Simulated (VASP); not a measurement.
# SnGe2 (Fm-3m) in VASP: notebook, part 2 of 2

VASP 6.6.1. Earlier steps stand in the parts before.

## Step 3: Relaxation of cell and atoms, LDA, target pressure 12 GPa, at which the enthalpy is minimised

The input, INCAR:

```
PREC     = Accurate       # precision mode
ENCUT    = 600            # plane-wave cutoff, eV
EDIFF    = 1E-6           # SCF threshold, eV
ISMEAR   = -1             # smearing method
SIGMA    = 0.15           # smearing width, eV
LREAL    = F              # projectors in reciprocal space
LASPH    = T              # aspherical terms in the spheres
NELM     = 100            # most SCF steps
ALGO     = Normal         # electronic algorithm
ISIF     = 3              # what is computed and relaxed
LWAVE    = F              # write WAVECAR
LCHARG   = F              # write CHGCAR
IBRION   = 2              # ionic algorithm
NSW      = 80             # ionic steps
EDIFFG   = -0.001         # ionic threshold
PSTRESS  = 120.0
```

The input, KPOINTS:

```
Automatic mesh
0
Gamma
  12 12 12
```

The input, POSCAR:

```
SnGe2
1.0
    0.0000000000      3.3099003037      3.3099003037
    3.3099003037      0.0000000000      3.3099003037
    3.3099003037      3.3099003037      0.0000000000
Sn Ge
1 2
Direct
    0.0000000000      0.0000000000      0.0000000000
    0.7500000000      0.7500000000      0.7500000000
    0.2500000000      0.2500000000      0.2500000000
```

Potentials or basis: VASP PAW LDA potentials, release 64 (Sn_d, Ge_d).

Run with:

```bash
$ cat potpaw_LDA.64/Sn_d/POTCAR potpaw_LDA.64/Ge_d/POTCAR > POTCAR
$ mpirun -np 1 vasp_std > vasp.out
```

OUTCAR:

```text
PREC = Accurate
   ENCUT = 600
   EDIFF = 1E-6
   ISMEAR = -1
   LREAL = F
   LASPH = T
   NELM = 100
   ISIF = 3
   IBRION = 2
   NSW = 80
   EDIFFG = -0.001
   PSTRESS = 120.0

 ion  position               nearest neighbor table
   1  0.000  0.000  0.000-   2 2.87   2 2.87   2 2.87   3 2.87   3 2.87   3 2.87   3 2.87   2 2.87

   2  0.750  0.750  0.750-   1 2.87   1 2.87   1 2.87   1 2.87
   3  0.250  0.250  0.250-   1 2.87   1 2.87   1 2.87   1 2.87

  LATTYP: Found a face centered cubic cell.
 ALAT       =     6.6198006074

  Lattice vectors:

 A1 = (   0.0000000000,   3.3099003037,   3.3099003037)
 A2 = (   3.3099003037,   0.0000000000,   3.3099003037)
 A3 = (   3.3099003037,   3.3099003037,   0.0000000000)

Analysis of symmetry for initial positions (statically):
=====================================================================
 Subroutine PRICEL returns:
 Original cell was already a primitive cell.

 Routine SETGRP: Setting up the symmetry group for a
 face centered cubic supercell.

 Subroutine GETGRP returns: Found 48 space group operations
 (whereof 48 operations were pure point group operations)
 out of a pool of 48 trial point group operations.

The static configuration has the point symmetry O_h .

Analysis of symmetry for dynamics (positions and initial velocities):
=====================================================================
 Subroutine PRICEL returns:
 Original cell was already a primitive cell.

 Routine SETGRP: Setting up the symmetry group for a
 face centered cubic supercell.

 Subroutine GETGRP returns: Found 48 space group operations
 (whereof 48 operations were pure point group operations)
 out of a pool of 48 trial point group operations.

The dynamic configuration has the point symmetry O_h .

 Subroutine INISYM returns: Found 48 space group operations
 (whereof 48 operations are pure point group operations),
 and found     1 'primitive' translations

----------------------------------------------------------------------------------------

                                     Primitive cell

  volume of cell :      72.5228

  direct lattice vectors                    reciprocal lattice vectors
     0.000000000  3.309900304  3.309900304    -0.151061952  0.151061952  0.151061952
     3.309900304  0.000000000  3.309900304     0.151061952 -0.151061952  0.151061952
     3.309900304  3.309900304  0.000000000     0.151061952  0.151061952 -0.151061952

  length of vectors
     4.680905900  4.680905900  4.680905900     0.261646976  0.261646976  0.261646976

  position of ions in fractional coordinates (direct lattice)
     0.000000000  0.000000000  0.000000000
     0.750000000  0.750000000  0.750000000
     0.250000000  0.250000000  0.250000000

  ion indices of the primitive-cell ions
   primitive index   ion index
                 1           1
                 2           2
                 3           3

----------------------------------------------------------------------------------------

 KPOINTS: Automatic mesh

Automatic generation of k-mesh.
 Grid dimensions read from file:
[... 47 lines left out ...]
   k-points           NKPTS =     72   k-points in BZ     NKDIM =     72   number of bands    NBANDS=     25
   number of dos      NEDOS =    301   number of ions     NIONS =      3
   total plane-waves  NPLWV =  64000
   dimension x,y,z NGX =    40 NGY =   40 NGZ =   40
   dimension x,y,z NGXF=    80 NGYF=   80 NGZF=   80
   ions per type =               1   2
   NGX,Y,Z   is equivalent  to a cutoff of  14.21, 14.21, 14.21 a.u.
   NGXF,Y,Z  is equivalent  to a cutoff of  28.41, 28.41, 28.41 a.u.
 SYSTEM =  unknown system
   PREC   = accura    normal or accurate (medium, high low for compatibility)
   ISTART =      0    job   : 0-new  1-cont  2-samecut
   ICHARG =      2    charge: 1-file 2-atom 10-const
   ISPIN  =      1    spin polarized calculation?
   LNONCOLLINEAR =      F non collinear calculations
   LSORBIT =      F    spin-orbit coupling
   LASPH  =      T    aspherical Exc in radial PAW
   ENCUT  =  600.0 eV  44.10 Ry    6.64 a.u.   9.35  9.35  9.35*2*pi/ulx,y,z
   NELM   =    100;   NELMIN=  2; NELMDL= -5     # of ELM steps
   EDIFF  = 0.1E-05   stopping-criterion for ELM
   LREAL  =      F    real-space projection
   EDIFFG = -.1E-02   stopping-criterion for IOM
   NSW    =     80    number of steps for IOM
   IBRION =      2    ionic relax: 0-MD 1-quasi-New 2-CG
   NFREE  =      1    steps in history (QN), initial steepest desc. (CG)
   ISIF   =      3    stress and relaxation
   ISYM   =      2    0-nonsym 1-usesym 2-fastsym
   POTIM  = 0.5000    time-step for ionic-motion
   TEBEG  =    0.0;   TEEND  =   0.0 temperature during run
   PSTRESS=  120.0 pullay stress
   NELECT =      42.0000    total number of electrons
   NUPDOWN=      -1.0000    fix difference up-down
   EMIN   =  10.00;   EMAX   =-10.00  energy-range for DOS
   EFERMI =   0.00;   METHOD = LEGACY
   ISMEAR =    -1;   SIGMA  =   0.15  broadening in eV -4-tet -1-fermi 0-gaus
   EFERMI_NEDOS =   21; number of points for ismear=-14 and -15
   IALGO  =     38    algorithm
   IMIX   =      4    mixing-type and parameters
     AMIX     =   0.40;   BMIX     =  1.00
     AMIX_MAG =   1.60;   BMIX_MAG =  1.00
  volume/ion in A,a.u.               =      24.17       163.14
  Fermi-wavevector in a.u.,A,eV,Ry     =   1.364582  2.578686 25.335197  1.862084
  Thomas-Fermi vector in A             =   2.490885
   LORBIT       =      0    0 simple, 1 ext, 2 COOP (PROOUT), +10 PAW based schemes
   GGA     = CA    functional components
   LHFCALC =     F    Hartree Fock is set to
   AEXX    =    0.0000 exact exchange contribution
   IVDW    =     0    specifies the selected vdW correction
   LEPSILON=     F    determine dielectric tensor
   LRPA    =     F    only Hartree local field effects (RPA)
 conjugate gradient relaxation of ions
 non-spin polarized calculation
  energy-cutoff  :      600.00
  volume of cell :       72.52
 maximum number of plane-waves:      2452
 NGX is ok and might be reduce to    40

--------------------------------------- Ionic step        1  -------------------------------------------

 number of electron      41.9999981 magnetization

 Free energy of the ion-electron system (eV)
  ---------------------------------------------------
  ext. energy  EPLUGINS =         0.00000000
  ---------------------------------------------------
  free energy    TOTEN  =       -13.81238335 eV

  energy without entropy =      -13.69318831  energy(sigma->0) =      -13.75278583

------------------------ aborting loop because EDIFF is reached ----------------------------------------

  FORCE on cell =-STRESS in cart. coord.  units (eV):
  Direction    XX          YY          ZZ          XY          YZ          ZX
  --------------------------------------------------------------------------------------
  -------------------------------------------------------------------------------------
  Total        0.0022677      0.0022677      0.0022677      0.0000000     -0.0000000      0.0000000
  in kB        0.0500978      0.0500978      0.0500978      0.0000000     -0.0000000      0.0000000
  external PRESSURE =    -119.9499022 kB  Pullay stress =     120.0000000 kB
[... 100 lines left out ...]
  energy  without entropy=      -13.3897375510  energy(sigma->0) =      -13.44402112

  enthalpy is  TOTEN    =        -8.7986254879 eV   P V=        4.6996792037

[... ionic steps 4 to 25 ...]

--------------------------------------- Ionic step       26  -------------------------------------------

 number of electron      41.9999990 magnetization

------------------------ aborting loop because EDIFF is reached ----------------------------------------
[... 73 lines left out ...]
--------------------------------------- Ionic step       28  -------------------------------------------

 number of electron      41.9999990 magnetization

 Free energy of the ion-electron system (eV)
  ---------------------------------------------------
  ext. energy  EPLUGINS =         0.00000000
  ---------------------------------------------------
  free energy    TOTEN  =       -13.48355523 eV

  energy without entropy =      -13.37521367  energy(sigma->0) =      -13.42938445

 E-fermi :   7.6250     XC(G=0): -11.1561

 val. band max:        7.6168880597   @ k =   0.4167   0.2500   0.0833
 cond. band min:       7.6523819348   @ k =   0.1667   0.0833   0.0000
 fundamental gap:      0.0354938751
 Fermi energy:         7.6250324358

 k-point     1 :       0.0000    0.0000    0.0000
  band No.  band energies     occupation
      1     -17.3624      2.00000
      2     -17.3624      2.00000
      3     -17.3440      2.00000
      4     -17.3440      2.00000
      5     -17.3440      2.00000
      6     -17.3091      2.00000
[... 661 lines left out ...]
     24      11.0195      0.00000
     25      12.5950      0.00000

 [... further k-points ...]
[... 5 lines left out ...]
  --------------------------------------------------------------------------------------
  -------------------------------------------------------------------------------------
  Total        4.6822336      4.6822336      4.6822336      0.0000000      0.0000000      0.0000000
  in kB      119.9365765    119.9365765    119.9365765      0.0000000      0.0000000      0.0000000
  external PRESSURE =      -0.0634235 kB  Pullay stress =     120.0000000 kB
[... 22 lines left out ...]
  energy  without entropy=      -13.3752136666  energy(sigma->0) =      -13.42938445

  enthalpy is  TOTEN    =        -8.7988456473 eV   P V=        4.6847095804

 reached required accuracy - stopping structural energy minimisation
```

Run time: 32 min. Hardware: 1 thread of AMD EPYC 7R13, shared host; peak memory 0.31 GiB.

What came out:

| Property | Result |
| --- | --- |
| Free energy | -13.4836 eV |
| Relaxed volume | 20.85 Å³/atom |
| Relaxed cell | a = 4.456 Å, b = 4.456 Å, c = 4.456 Å, α = 60.00°, β = 60.00°, γ = 60.00° |
| Space group after relaxing (to 0.1 Å) | Fm-3m (No. 225) |
| Energy change on relaxing (the run minimises the enthalpy) | +109.6 meV/atom |
| Ionic steps | 28 |
| Pressure after relaxing | 12.0 GPa |
| Band gap on the k mesh | zero (bands 21 and 22 overlap by 1.99 eV) |

Step by step:
```csv
step,energy change (eV),largest force (eV/Å),pressure (GPa),volume (Å³)
1,0.0000,0.0000,0.01,72.52
2,1.2475,0.0000,29.46,55.14
3,0.3141,0.0000,11.74,62.75
4,0.3278,0.0000,12.05,62.56
5,0.3239,0.0000,11.85,62.61
6,0.3272,0.0000,11.97,62.57
7,0.3274,0.0000,11.93,62.57
8,0.3276,0.0000,11.94,62.56
9,0.3277,0.0000,11.97,62.56
10,0.3277,0.0000,11.97,62.56
11,0.3278,0.0000,11.97,62.56
12,0.3278,0.0000,11.97,62.56
13,0.3278,0.0000,11.97,62.56
14,0.3278,0.0000,11.97,62.56
15,0.3278,0.0000,11.97,62.56
16,0.3278,0.0000,11.97,62.56
17,0.3278,0.0000,11.97,62.56
18,0.3278,0.0000,11.97,62.56
19,0.3278,0.0000,11.97,62.56
20,0.3278,0.0000,11.97,62.56
21,0.3278,0.0000,11.97,62.56
22,0.3278,0.0000,11.97,62.56
23,0.3299,0.0000,12.02,62.53
24,0.3291,0.0000,12.01,62.54
25,0.3288,0.0000,11.91,62.55
26,0.3291,0.0000,12.07,62.54
27,0.3289,0.0000,12.04,62.55
28,0.3288,0.0000,11.99,62.55
```

Final structure:
```
CELL_PARAMETERS angstrom
0.00000 3.15061 3.15061
3.15061 0.00000 3.15061
3.15061 3.15061 0.00000
ATOMIC_POSITIONS crystal
Sn 0.00000 0.00000 0.00000
Ge 0.75000 0.75000 0.75000
Ge 0.25000 0.25000 0.25000
```

Levels at points of the mesh, in eV from the Fermi level:
```tsv
k point	band 19	band 20	band 21	band 22	band 23	band 24
(0.00, 0.00, 0.00)	-1.56	-1.56	-0.87	-0.87	-0.87	-0.78
(0.50, 0.00, 0.00)	-2.95	-2.95	-0.71	-0.70	-0.70	4.96
(0.50, 0.50, 0.00)	-4.95	-4.95	-1.09	4.02	4.02	5.26
```

Caveat: the cell is relaxed towards a set pressure, so the run minimises the enthalpy, not the energy; spin-orbit coupling is left out, which moves the levels of the heavy elements.

## Step 4: Relaxation of cell and atoms, LDA, target pressure 20 GPa, at which the enthalpy is minimised

The input, INCAR:

```
ALGO = Normal
EDIFF = 1E-7
EDIFFG = -0.001
ENCUT = 600
IBRION = 2
ISIF = 3
ISMEAR = -1
LASPH = T
LCHARG = F
LREAL = F
LWAVE = F
NELM = 80
NSW = 80
PREC = Accurate
PSTRESS = 200.0
SIGMA = 0.15
```

The input, KPOINTS:

```
k-points
0
Gamma
  12 12 12
```

POSCAR is that of step 3.

Run with:

```bash
$ cat potpaw_LDA.64/Sn_d/POTCAR potpaw_LDA.64/Ge_d/POTCAR > POTCAR
$ mpirun -np 1 vasp_std > vasp.out
```

Wall time 23 min (1 thread of AMD EPYC 7R13, shared host); peak memory 0.31 GiB.

Results (log left out):

```yaml
Free_energy: -13.0952 eV
Relaxed_volume: 19.53 Å³/atom
Relaxed_cell: a = 4.360 Å, b = 4.360 Å, c = 4.360 Å, α = 60.00°, β = 60.00°, γ = 60.00°
Space_group_after_relaxing_to_0.1_Å: Fm-3m (No. 225)
Energy_change_on_relaxing_the_run_minimises_the_enthalpy: +239.1 meV/atom
Ionic_steps: 7
Pressure_after_relaxing: 20.0 GPa
Band_gap_on_the_k_mesh: zero (bands 21 and 22 overlap by 2.13 eV)
```

Step by step:
| step | energy change (eV) | largest force (eV/Å) | pressure (GPa) | volume (Å³) |
| --- | --- | --- | --- | --- |
| 1 | 0.0000 | 0.0000 | 0.09 | 72.52 |
| 2 | 4.3449 | 0.0000 | 79.10 | 45.35 |
| 3 | 0.6283 | 0.0000 | 18.33 | 59.35 |
| 4 | 0.6925 | 0.0000 | 19.52 | 58.80 |
| 5 | 0.7241 | 0.0000 | 20.11 | 58.55 |
| 6 | 0.7119 | 0.0000 | 19.80 | 58.65 |
| 7 | 0.7172 | 0.0000 | 20.00 | 58.60 |

Final structure:
```
Sn Ge
1.0
     0.00000    3.08293    3.08293
     3.08293    0.00000    3.08293
     3.08293    3.08293    0.00000
Sn Ge
1 2
Direct
  0.00000 0.00000 0.00000
  0.75000 0.75000 0.75000
  0.25000 0.25000 0.25000
```

Levels at points of the mesh, in eV from the Fermi level:
| k point | band 18 | band 19 | band 20 | band 21 | band 22 | band 23 | band 24 | band 25 |
| --- | --- | --- | --- | --- | --- | --- | --- | --- |
| (0.00, 0.00, 0.00) | -1.71 | -1.71 | -1.71 | -0.96 | -0.96 | -0.96 | -0.28 | 3.22 |
| (0.50, 0.00, 0.00) | -4.30 | -3.18 | -3.18 | -0.83 | -0.83 | -0.68 | 5.41 | 5.90 |
| (0.50, 0.50, 0.00) | -7.37 | -5.31 | -5.31 | -1.22 | 4.27 | 4.27 | 5.59 | 6.32 |

Caveat: the cell is relaxed towards a set pressure, so the run minimises the enthalpy, not the energy; the volume moved by over 15 % at a fixed basis, so the end points are rough; spin-orbit coupling is left out, which moves the levels of the heavy elements.

## Step 5: Relaxation of cell and atoms, LDA, target pressure 40 GPa, at which the enthalpy is minimised

The input, INCAR:

```
SYSTEM = SnGe2
ALGO = Normal ; EDIFF = 1E-6
EDIFFG = -0.001 ; ENCUT = 600
IBRION = 2 ; ISIF = 3
ISMEAR = -1 ; LASPH = .True.
LCHARG = .False. ; LREAL = .False.
LWAVE = .False. ; NELM = 100
NSW = 80 ; PREC = Accurate
PSTRESS = 400.0 ; SIGMA = 0.15
```

The input, KPOINTS:

```
k-points
0
Gamma
  12 12 12
  0 0 0
```

POSCAR is that of step 4.

Run with:

```bash
$ cat potpaw_LDA.64/Sn_d/POTCAR potpaw_LDA.64/Ge_d/POTCAR > POTCAR
$ mpirun -np 1 vasp_std > vasp.out
```

Run time: 39 min. Hardware: 1 thread of AMD EPYC 7R13, shared host; peak memory 0.32 GiB.

The run converged. Its results:

```yaml
Free_energy: -11.9354 eV
Relaxed_volume: 17.41 Å³/atom
Relaxed_cell: a = 4.195 Å, b = 4.195 Å, c = 4.195 Å, α = 60.00°, β = 60.00°, γ = 60.00°
Space_group_after_relaxing_to_0.1_Å: Fm-3m (No. 225)
Energy_change_on_relaxing_the_run_minimises_the_enthalpy: +625.7 meV/atom
Ionic_steps: 17
Pressure_after_relaxing: 40.0 GPa
Band_gap_on_the_k_mesh: zero (bands 21 and 22 overlap by 2.27 eV)
```

The path:
| step | energy change (eV) | largest force (eV/Å) | pressure (GPa) | volume (Å³) |
| --- | --- | --- | --- | --- |
| 1 | 0.0000 | 0.0000 | 0.01 | 72.52 |
| 2 | 35.0076 | 0.0000 | 623.71 | 25.83 |
| 3 | 1.0972 | 0.0000 | 26.87 | 55.99 |
| 4 | 1.4218 | 0.0000 | 32.48 | 54.24 |
| 5 | 1.8930 | 0.0000 | 40.31 | 52.15 |
| 6 | 1.8030 | 0.0000 | 38.54 | 52.52 |
| 7 | 1.8098 | 0.0000 | 38.95 | 52.49 |
| 8 | 1.8274 | 0.0000 | 39.27 | 52.42 |
| 9 | 1.8280 | 0.0000 | 39.22 | 52.42 |
| 10 | 1.8296 | 0.0000 | 39.27 | 52.41 |
| 11 | 1.8330 | 0.0000 | 39.26 | 52.40 |
| 12 | 1.8397 | 0.0000 | 39.43 | 52.37 |
| 13 | 1.8532 | 0.0000 | 39.68 | 52.31 |
| 14 | 1.8804 | 0.0000 | 40.16 | 52.20 |
| 15 | 1.8713 | 0.0000 | 39.93 | 52.24 |
| 16 | 1.8741 | 0.0000 | 39.96 | 52.23 |
| 17 | 1.8770 | 0.0000 | 40.00 | 52.22 |

Final structure:
```
CELL_PARAMETERS angstrom
0.00000 2.96663 2.96663
2.96663 0.00000 2.96663
2.96663 2.96663 0.00000
ATOMIC_POSITIONS crystal
Sn 0.00000 0.00000 0.00000
Ge 0.75000 0.75000 0.75000
Ge 0.25000 0.25000 0.25000
```

Levels at points of the mesh, in eV from the Fermi level:
```tsv
k point	band 17	band 18	band 19	band 20	band 21	band 22	band 23	band 24	band 25
(0.00, 0.00, 0.00)	-4.89	-1.97	-1.97	-1.97	-1.13	-1.13	-1.13	0.68	3.19
(0.50, 0.00, 0.00)	-11.24	-4.00	-3.61	-3.61	-1.06	-1.06	-0.64	6.22	6.26
(0.50, 0.50, 0.00)	-10.32	-7.45	-6.01	-6.01	-1.49	4.76	4.76	6.21	7.42
```

Caveat: the cell is relaxed towards a set pressure, so the run minimises the enthalpy, not the energy; the volume moved by over 15 % at a fixed basis, so the end points are rough; spin-orbit coupling is left out, which moves the levels of the heavy elements.

## Step 6: Overview

| cell | gap on the mesh (eV) | pressure (GPa) |
| --- | --- | --- |
| relaxed to 4 GPa | none | 4.0 |
| relaxed to 12 GPa | none | 12.0 |
| relaxed to 20 GPa | none | 20.0 |
| relaxed to 40 GPa | none | 40.0 |

Alike in all rows: task relaxation of cell and atoms; level LDA; potentials or basis VASP PAW LDA potentials, release 64 (Sn_d, Ge_d); no spin polarisation; k mesh 12 × 12 × 12; cutoff (eV) 600; smearing fermi-dirac 0.15 eV.

Caveats: the cell is relaxed towards a set pressure, so the run minimises the enthalpy, not the energy; spin-orbit coupling is left out, which moves the levels of the heavy elements; the volume moved by over 15 % at a fixed basis, so the end points are rough (at least some runs).

Total energies depend on the potentials used, so only differences within one code and one set of settings carry meaning.

The gap in the log of VASP goes by the Fermi energy; the results here count the filled bands.